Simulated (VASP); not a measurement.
Crystal: Fe.

```
CELL_PARAMETERS angstrom
-1.34982 1.34982 1.34982
1.34982 -1.34982 1.34982
1.34982 1.34982 -1.34982
ATOMIC_POSITIONS crystal
Fe 0.00000 0.00000 0.00000
```

Base run:

- Program: VASP 6.6.1
- Functional: LDA
- Potentials or basis: VASP PAW LDA potentials, release 64 (Fe)
- Cutoff: 600 eV
- k mesh: 16 × 16 × 16
- Occupations: gaussian, width 0.2 eV
- Spin: no spin polarisation

Its results: band gap on the k mesh zero (band 4 reaches 8.50 eV, above the bottom of band 5 at 6.21 eV); pressure -0.7 GPa.

Task: After a change of settings the same cell gave: band gap on the k mesh zero (band 4 reaches 8.50 eV, above the bottom of band 5 at 6.21 eV); pressure -1.3 GPa. Which change was it?
A. cutoff from 600 eV to 520 eV; k mesh from 16 × 16 × 16 to 24 × 24 × 24; occupations from gaussian, width 0.2 eV to fermi-dirac, width 0.1 eV
B. occupations from gaussian, width 0.2 eV to fermi-dirac, width 1 eV
C. cutoff from 600 eV to 520 eV; k mesh from 16 × 16 × 16 to 6 × 6 × 6; occupations from gaussian, width 0.2 eV to fermi-dirac, width 0.1 eV
D. occupations from gaussian, width 0.2 eV to methfessel-paxton, width 0.3 eV

Result: D.

Caveats: the run has no spin polarisation.

Time and hardware: 12 timed runs behind this (LDA single point) needed 1.2 to 36 s of wall time each (median 6.8 s), on one MPI rank of various AMD EPYC and Intel Xeon processors. Launch command: `mpirun -np 1 vasp_std > vasp.out`. The hosts were shared, so the times are rough.
